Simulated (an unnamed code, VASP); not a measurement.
## One calculation of CdC4, two programs

```
Cd C
1.0
     3.59363    0.00000    0.00000
     0.00000    3.59363    0.00000
     0.00000    0.00000    3.59363
Cd C
1 4
Direct
  0.50000 0.50000 0.50000
  0.50000 0.00000 0.00000
  0.00000 0.50000 0.00000
  0.00000 0.00000 0.50000
  0.00000 0.00000 0.00000
```

Alike in both runs: functional PBE; k mesh 10 × 10 × 10; occupations gaussian, width 0.1 eV; no spin polarisation.

The unnamed code relaxed the structure, and its values are those at the end. VASP's run is a single point on that final structure, the one shown.

```csv
,VASP,unnamed code
version,VASP 6.6.1,unnamed code
potentials or method,"VASP PAW PBE potentials, release 64 (Cd, C)","scalar-relativistic, plane waves, PAW"
plane-wave cutoff (eV),520,420
valence electrons in the cell,28,36
```

|  | VASP | unnamed code | unnamed code less VASP |
| --- | --- | --- | --- |
| gap on the k mesh at the Fermi level (eV) | none | none | - |
| pressure (GPa) | 0.9 | 0.0 | -0.90 |

A gap of «none» marks a metal or a gap that the smearing closes. With one functional, cell and mesh, what is left measures potentials, basis and numerics. VASP's potentials hold 28 valence electrons a cell and the unnamed code's 36, so a difference there can come from the potentials and not from the codes.

How long it took:

|  | unnamed code | VASP |
| --- | --- | --- |
| wall time | 16 s | not given |
| run on | 1 thread | 1 core |
| processor | Arm Neoverse V1 | Intel Xeon 6975P-C (Granite Rapids) |
| launch command | `dft run input.yaml --threads 1 --pin off --max-ram 2048MiB --backend cpu --events-out ev --progress --plain --runs-dir out` | `mpirun -np 1 vasp_std > vasp.out` |

Each time is that of a single run on a host shared with other jobs, which can slow it. The unnamed code's time covers its whole relaxation, of 4 steps. The unnamed code was a development build.
